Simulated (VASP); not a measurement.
# NbAs (I4_1md) in VASP: settings compared

NbAs is run at these levels: r2SCAN, LDA; tasks: single point.

Everything below comes from runs of VASP 6.6.1. Logs are shortened: lines on timing, memory, paths and dates and some standing lists are left out, and cuts for length are marked.

## 1. The cell of the first run

Symmetry: I4_1md, No. 109, tetragonal system. The conventional cell has a = 3.405 Å, b = 3.405 Å, c = 11.522 Å, α = 90.00°, β = 90.00°, γ = 90.00°. Within 3.4 Å of Nb (site symmetry 2mm) lie 6 As at 2.56 to 2.59 Å and 4 Nb at 3.35 Å. As (site symmetry 2mm) has 6 Nb at 2.56 to 2.59 Å and 4 As at 3.35 Å within 3.4 Å.

## 2. Single point, r2SCAN

Input file POSCAR:

```
NbAs
1.0
   -1.7025248434      1.7025248434      5.7610714056
    1.7025248434     -1.7025248434      5.7610714056
    1.7025248434      1.7025248434     -5.7610714056
Nb As
2 2
Direct
    0.5000000000      0.0000000000      0.5000000000
    0.7500000000      0.7500000000      0.0000000000
    0.9160000000      0.4160000000      0.5000000000
    0.1660000000      0.1660000000      0.0000000000
```

Input file INCAR.step1:

```
SYSTEM = NbAs
PREC = Accurate ; ENCUT = 520
ISMEAR = -1 ; SIGMA = 0.05
LREAL = .False. ; LASPH = .True.
NELM = 80 ; NBANDS = 26
GGA = PE ; ALGO = Normal
EDIFF = 1E-4 ; LWAVE = .True.
LCHARG = .False.
```

Input file INCAR.step2:

```
SYSTEM = NbAs
PREC = Accurate ; ENCUT = 520
EDIFF = 1E-6 ; ISMEAR = -1
SIGMA = 0.05 ; LREAL = .False.
LASPH = .True. ; NELM = 80
ALGO = Normal ; ISIF = 2
LWAVE = .False. ; LCHARG = .True.
METAGGA = R2SCAN ; LMIXTAU = .True.
LELF = .True. ; LVHAR = .True.
NBANDS = 26 ; ISTART = 1
```

Input file KPOINTS:

```
regular mesh
0
Gamma
  11 11 11
  0 0 0
```

Potentials or basis: VASP PAW PBE potentials, release 64 (Nb_sv, As).

Started as:

```
$ cat potpaw_PBE.64/Nb_sv/POTCAR potpaw_PBE.64/As/POTCAR > POTCAR
$ cp INCAR.step1 INCAR
$ mpirun -np 1 vasp_std > vasp.out
$ cp INCAR.step2 INCAR
$ mpirun -np 1 vasp_std > vasp.out
```

OUTCAR:

```text
SYSTEM = NbAs
   PREC = Accurate
   ENCUT = 520
   EDIFF = 1E-6
   ISMEAR = -1
   LREAL = .False.
   LASPH = .True.
   NELM = 80
   ISIF = 2
   METAGGA = R2SCAN
   ISTART = 1

 ion  position               nearest neighbor table
   1  0.500  0.000  0.500-   4 2.56   4 2.56   3 2.59   3 2.59   3 2.59   3 2.59
   2  0.750  0.750  0.000-   3 2.56   3 2.56   4 2.59   4 2.59   4 2.59   4 2.59
   3  0.916  0.416  0.500-   2 2.56   2 2.56   1 2.59   1 2.59   1 2.59   1 2.59
   4  0.166  0.166  0.000-   1 2.56   1 2.56   2 2.59   2 2.59   2 2.59   2 2.59

  LATTYP: Found a body centered tetragonal cell.
 ALAT       =     3.4050496868
 C/A-ratio  =     3.3838398470

  Lattice vectors:

 A1 = (  -1.7025248434,   1.7025248434,   5.7610714056)
 A2 = (   1.7025248434,  -1.7025248434,   5.7610714056)
 A3 = (   1.7025248434,   1.7025248434,  -5.7610714056)

Analysis of symmetry for initial positions (statically):
=====================================================================
 Subroutine PRICEL returns:
 Original cell was already a primitive cell.

 Routine SETGRP: Setting up the symmetry group for a
 body centered tetragonal supercell.

 Subroutine GETGRP returns: Found  8 space group operations
 (whereof  4 operations were pure point group operations)
 out of a pool of 16 trial point group operations.

The static configuration has the point symmetry C_2v.
 The point group associated with its full space group is C_4v.

Analysis of symmetry for dynamics (positions and initial velocities):
=====================================================================
 Subroutine PRICEL returns:
 Original cell was already a primitive cell.

 Routine SETGRP: Setting up the symmetry group for a
 body centered tetragonal supercell.

 Subroutine GETGRP returns: Found  8 space group operations
 (whereof  4 operations were pure point group operations)
 out of a pool of 16 trial point group operations.

The dynamic configuration has the point symmetry C_2v.
 The point group associated with its full space group is C_4v.

 Subroutine INISYM returns: Found  8 space group operations
 (whereof  4 operations are pure point group operations),
 and found     1 'primitive' translations

----------------------------------------------------------------------------------------

                                     Primitive cell

  volume of cell :      66.7960

[... 84 lines left out ...]
   ISTART =      1    job   : 0-new  1-cont  2-samecut
   ICHARG =      0    charge: 1-file 2-atom 10-const
   ISPIN  =      1    spin polarized calculation?
   LNONCOLLINEAR =      F non collinear calculations
   LSORBIT =      F    spin-orbit coupling
   LASPH  =      T    aspherical Exc in radial PAW
   ENCUT  =  520.0 eV  38.22 Ry    6.18 a.u.  11.61 11.61 11.61*2*pi/ulx,y,z
   NELM   =     80;   NELMIN=  2; NELMDL=  0     # of ELM steps
   EDIFF  = 0.1E-05   stopping-criterion for ELM
   LREAL  =      F    real-space projection
   EDIFFG = 0.1E-04   stopping-criterion for IOM
   NSW    =      0    number of steps for IOM
   IBRION =     -1    ionic relax: 0-MD 1-quasi-New 2-CG
   NFREE  =      0    steps in history (QN), initial steepest desc. (CG)
   ISIF   =      2    stress and relaxation
   ISYM   =      2    0-nonsym 1-usesym 2-fastsym
   POTIM  = 0.5000    time-step for ionic-motion
   TEBEG  =    0.0;   TEEND  =   0.0 temperature during run
   PSTRESS=    0.0 pullay stress
   NELECT =      36.0000    total number of electrons
   NUPDOWN=      -1.0000    fix difference up-down
   EMIN   =  10.00;   EMAX   =-10.00  energy-range for DOS
   EFERMI =   0.00;   METHOD = LEGACY
   ISMEAR =    -1;   SIGMA  =   0.05  broadening in eV -4-tet -1-fermi 0-gaus
   EFERMI_NEDOS =   21; number of points for ismear=-14 and -15
   IALGO  =     38    algorithm
   IMIX   =      4    mixing-type and parameters
     AMIX     =   0.40;   BMIX     =  1.00
     AMIX_MAG =   1.60;   BMIX_MAG =  1.00
  volume/ion in A,a.u.               =      16.70       112.69
  Fermi-wavevector in a.u.,A,eV,Ry     =   1.332270  2.517625 24.149573  1.774944
  Thomas-Fermi vector in A             =   2.461218
   LORBIT       =      0    0 simple, 1 ext, 2 COOP (PROOUT), +10 PAW based schemes
   METAGGA = R2SCAN    functional components
   LHFCALC =     F    Hartree Fock is set to
   AEXX    =    0.0000 exact exchange contribution
   IVDW    =     0    specifies the selected vdW correction
   LEPSILON=     F    determine dielectric tensor
   LRPA    =     F    only Hartree local field effects (RPA)
 non-spin polarized calculation
  energy-cutoff  :      520.00
  volume of cell :       66.80
 maximum number of plane-waves:      1817
   NGX = 23   NGY = 23   NGZ = 23

 number of electron      35.9999999 magnetization

 Free energy of the ion-electron system (eV)
  ---------------------------------------------------
  ext. energy  EPLUGINS =         0.00000000
  ---------------------------------------------------
  free energy    TOTEN  =       -82.15836158 eV

  energy without entropy =      -82.15296068  energy(sigma->0) =      -82.15566113

 E-fermi :  10.1593     XC(G=0): -12.8777

 val. band max:       10.1372681124   @ k =  -0.0909   0.4545   0.0909
 cond. band min:      10.1702495877   @ k =  -0.1818  -0.4545   0.1818
 fundamental gap:      0.0329814754
 Fermi energy:        10.1592623199

 k-point     1 :       0.0000    0.0000    0.0000
  band No.  band energies     occupation
      1     -46.7687      2.00000
      2     -46.7299      2.00000
      3     -22.3500      2.00000
      4     -22.1806      2.00000
      5     -22.1806      2.00000
      6     -22.0058      2.00000
[... 685 lines left out ...]
     25      14.3777      0.00000
     26      15.9150      0.00000

 [... further k-points ...]
[... 5 lines left out ...]
  --------------------------------------------------------------------------------------
  -------------------------------------------------------------------------------------
  Total        4.0463070      4.0463070      4.3502450      0.0000000      0.0000000      0.0000000
  in kB       97.0552987     97.0552987    104.3455972      0.0000000      0.0000000      0.0000000
  external PRESSURE =      99.4853982 kB  Pullay stress =       0.0000000 kB

 VOLUME and BASIS-vectors are now :
 -----------------------------------------------------------------------------
  energy-cutoff  :      520.00
  volume of cell :       66.80
      direct lattice vectors                 reciprocal lattice vectors
    -1.702524843  1.702524843  5.761071406     0.000000000  0.293681471  0.086789412
     1.702524843 -1.702524843  5.761071406     0.293681471  0.000000000  0.086789412
     1.702524843  1.702524843 -5.761071406     0.293681471  0.293681471  0.000000000

 POSITION                                       TOTAL-FORCE (eV/Angst)
 -----------------------------------------------------------------------------------
      0.00000      1.70252      0.00000         0.000000     -0.000000     -0.335215
      0.00000      0.00000      8.64161        -0.000000      0.000000     -0.335215
      0.00000      1.70252      4.79321         0.000000      0.000000      0.335215
      0.00000      0.00000      1.91268         0.000000      0.000000      0.335215
 -----------------------------------------------------------------------------------
    total drift:                               -0.000000     -0.000000     -0.000359

  FREE ENERGIE OF THE ION-ELECTRON SYSTEM (eV)
  ---------------------------------------------------
  free  energy   TOTEN  =       -82.1583615771 eV

  energy  without entropy=      -82.1529606760  energy(sigma->0) =      -82.15566113
```

OSZICAR.step1:

```text
N       E                     dE             d eps       ncg     rms          rms(c)
DAV:   1     0.359393392737E+03    0.35939E+03   -0.18971E+04  6552   0.137E+03
DAV:   2    -0.374498289568E+01   -0.36314E+03   -0.35267E+03  7862   0.504E+02
DAV:   3    -0.322585178151E+02   -0.28514E+02   -0.28010E+02 11944   0.106E+02
DAV:   4    -0.341050214919E+02   -0.18465E+01   -0.18350E+01  9800   0.219E+01
DAV:   5    -0.341660472863E+02   -0.61026E-01   -0.60959E-01 11158   0.418E+00    0.116E+01
DAV:   6    -0.323893775232E+02    0.17767E+01   -0.58413E+00 10048   0.174E+01    0.345E+00
DAV:   7    -0.323889711978E+02    0.40633E-03   -0.40899E-01  9516   0.357E+00    0.206E+00
DAV:   8    -0.323844936654E+02    0.44775E-02   -0.62422E-02 10318   0.159E+00    0.393E-01
DAV:   9    -0.323847513402E+02   -0.25767E-03   -0.38849E-03 10112   0.451E-01    0.239E-01
DAV:  10    -0.323850003553E+02   -0.24902E-03   -0.11044E-03  7988   0.308E-01    0.359E-02
DAV:  11    -0.323849834693E+02    0.16886E-04   -0.45423E-05  4388   0.647E-02
   1 F= -.32384983E+02 E0= -.32382002E+02  d E =-.596312E-02
```

Run time: 14 min. Hardware: 1 thread of Intel Xeon 6975P-C (Granite Rapids), shared host; peak memory 0.48 GiB.

What came out:

- Free energy: -82.1584 eV
- Pressure: 9.9 GPa
- Largest force: 0.335 eV/Å

Forces in eV/Å, atoms in the order of the input:
```
Nb   0.000  0.000 -0.335
Nb   0.000  0.000 -0.335
As   0.000  0.000  0.335
As   0.000  0.000  0.335
```

Levels at points of the mesh, in eV from the Fermi level:
```
           k point  band 15  band 16  band 17  band 18  band 19  band 20  band 21  band 22
(0.00, 0.00, 0.00)    -2.25    -1.86    -1.55    -1.55     0.80     1.45     2.69     3.30
```

Caveat: the PAW data sets were made with another functional, which shifts forces and pressure a little.

## 3. Single point, r2SCAN

This run uses another cell than the first one, of 17.05 Å³/atom, 1.021 times its volume.

Input file POSCAR:

```
NbAs
1.0
   -1.7142667651      1.7142667651      5.8008041881
    1.7142667651     -1.7142667651      5.8008041881
    1.7142667651      1.7142667651     -5.8008041881
Nb As
2 2
Direct
    0.5000000000      0.0000000000      0.5000000000
    0.7500000000      0.7500000000      0.0000000000
    0.9160000000      0.4160000000      0.5000000000
    0.1660000000      0.1660000000      0.0000000000
```

Input file INCAR.step1:

```
SYSTEM = NbAs
  ALGO = Normal
  EDIFF = 1E-4
  ENCUT = 520
  GGA = PE
  ISMEAR = -1
  LASPH = .TRUE.
  LCHARG = .FALSE.
  LREAL = .FALSE.
  LWAVE = .TRUE.
  NBANDS = 26
  NELM = 60
  PREC = Accurate
  SIGMA = 0.05
```

Input file INCAR.step2:

```
SYSTEM = NbAs
  ALGO = Normal
  EDIFF = 1E-7
  ENCUT = 520
  ISIF = 2
  ISMEAR = -1
  ISTART = 1
  LASPH = .TRUE.
  LCHARG = .FALSE.
  LMIXTAU = .TRUE.
  LREAL = .FALSE.
  LWAVE = .FALSE.
  METAGGA = R2SCAN
  NBANDS = 26
  NELM = 60
  PREC = Accurate
  SIGMA = 0.05
```

Input file KPOINTS:

```
k-points
0
G
  11 11 11
  0 0 0
```

Potentials or basis: VASP PAW PBE potentials, release 64 (Nb_sv, As).

Started as:

```
$ cat potpaw_PBE.64/Nb_sv/POTCAR potpaw_PBE.64/As/POTCAR > POTCAR
$ cp INCAR.step1 INCAR
$ mpirun -np 1 vasp_std > vasp.out
$ cp INCAR.step2 INCAR
$ mpirun -np 1 vasp_std > vasp.out
```

Wall time 18 min (1 thread of Intel Xeon 6975P-C (Granite Rapids), shared host); peak memory 0.49 GiB.

Results (log left out):

* Free energy: -82.2264 eV
* Pressure: 5.7 GPa
* Largest force: 0.307 eV/Å
* Band gap on the k mesh: zero (filled and empty bands overlap)

Forces on the atoms (eV/Å):
```
Nb   0.000  0.000 -0.307
Nb   0.000  0.000 -0.307
As   0.000  0.000  0.307
As   0.000  0.000  0.307
```

Stress tensor (GPa, compression positive):
```
5.30 0.00 0.00
0.00 5.30 0.00
0.00 0.00 6.48
```

Levels at points of the mesh, in eV from the Fermi level:
| k point | band 15 | band 16 | band 17 | band 18 | band 19 | band 20 | band 21 | band 22 |
| --- | --- | --- | --- | --- | --- | --- | --- | --- |
| (0.00, 0.00, 0.00) | -2.18 | -1.80 | -1.54 | -1.54 | 0.78 | 1.41 | 2.62 | 3.20 |

Caveat: the PAW data sets were made with another functional, which shifts forces and pressure a little.

## 4. Single point, LDA (volume scaled by 0.96)

Input file INCAR:

```
ALGO = Normal ; EDIFF = 1E-7
ENCUT = 520 ; ISIF = 2
ISMEAR = -1 ; LASPH = True
LCHARG = True ; LELF = True
LREAL = False ; LVHAR = True
LWAVE = False ; NBANDS = 26
NELM = 100 ; PREC = Accurate
SIGMA = 0.05
```

Input file KPOINTS:

```
k-points
0
Gamma
  11 11 11
```

Input file POSCAR:

```
NbAs
1.0
   -1.7025248434      1.7025248434      5.7610714056
    1.7025248434     -1.7025248434      5.7610714056
    1.7025248434      1.7025248434     -5.7610714056
Nb As
2 2
Direct
    0.5000000000      0.0000000000      0.5000000000
    0.7500000000      0.7500000000      0.0000000000
    0.9160000000      0.4160000000      0.5000000000
    0.1660000000      0.1660000000      0.0000000000
```

Potentials or basis: VASP PAW LDA potentials, release 64 (Nb_sv, As).

Started as:

```
$ cat potpaw_LDA.64/Nb_sv/POTCAR potpaw_LDA.64/As/POTCAR > POTCAR
$ mpirun -np 1 vasp_std > vasp.out
```

It took 3.6 min on 1 thread of Intel Xeon 6975P-C (Granite Rapids), shared host; peak memory 0.38 GiB.

The run converged. Its results:

```
Free energy   : -36.3645 eV
Pressure      : 2.1 GPa
Largest force : 0.332 eV/Å
```

Forces on the atoms (eV/Å):
```
Nb   0.000  0.000 -0.332
Nb   0.000  0.000 -0.332
As   0.000  0.000  0.332
As   0.000  0.000  0.332
```

Stress tensor (GPa, compression positive):
```
1.91 0.00 0.00
0.00 1.91 0.00
0.00 0.00 2.55
```

Levels at points of the mesh, in eV from the Fermi level:
| k point | band 15 | band 16 | band 17 | band 18 | band 19 | band 20 | band 21 | band 22 |
| --- | --- | --- | --- | --- | --- | --- | --- | --- |
| (0.00, 0.00, 0.00) | -2.14 | -1.78 | -1.41 | -1.41 | 0.77 | 1.38 | 2.54 | 3.19 |

Caveat: the cell differs from its parent crystal (volume scaled by 0.96).

## 5. Single point, LDA (volume scaled by 0.98)

Input file INCAR:

```
ALGO = Normal
EDIFF = 1E-7
ENCUT = 520
GGA = CA
ISIF = 2
ISMEAR = -1
LASPH = True
LCHARG = False
LREAL = False
LWAVE = False
NBANDS = 26
NELM = 60
PREC = Accurate
SIGMA = 0.05
```

KPOINTS is that of step 4.

Input file POSCAR:

```
NbAs
1.0
   -1.7142667651      1.7142667651      5.8008041881
    1.7142667651     -1.7142667651      5.8008041881
    1.7142667651      1.7142667651     -5.8008041881
Nb As
2 2
Direct
    0.5000000000      0.0000000000      0.5000000000
    0.7500000000      0.7500000000      0.0000000000
    0.9160000000      0.4160000000      0.5000000000
    0.1660000000      0.1660000000      0.0000000000
```

Started as:

```
$ cat potpaw_LDA.64/Nb_sv/POTCAR potpaw_LDA.64/As/POTCAR > POTCAR
$ mpirun -np 1 vasp_std > vasp.out
```

Run time: 3.4 min. Hardware: 1 thread of Intel Xeon 6975P-C (Granite Rapids), shared host; peak memory 0.39 GiB.

Results (log left out):

```
Free energy   : -36.3665 eV
Pressure      : -1.8 GPa
Largest force : 0.305 eV/Å
```

Forces on the atoms (eV/Å):
```
Nb   0.000  0.000 -0.305
Nb   0.000  0.000 -0.305
As   0.000  0.000  0.305
As   0.000  0.000  0.305
```

Stress tensor (GPa, compression positive):
```
-2.11  0.00  0.00
 0.00 -2.11  0.00
 0.00  0.00 -1.04
```

Levels at points of the mesh, in eV from the Fermi level:
```csv
k point,band 14,band 15,band 16,band 17,band 18,band 19,band 20,band 21,band 22,band 23
"(0.00, 0.00, 0.00)",-2.28,-2.08,-1.72,-1.39,-1.39,0.74,1.33,2.47,3.10,3.10
```

Caveat: the cell differs from its parent crystal (volume scaled by 0.98).

(Part 1 of 2 ends here.)
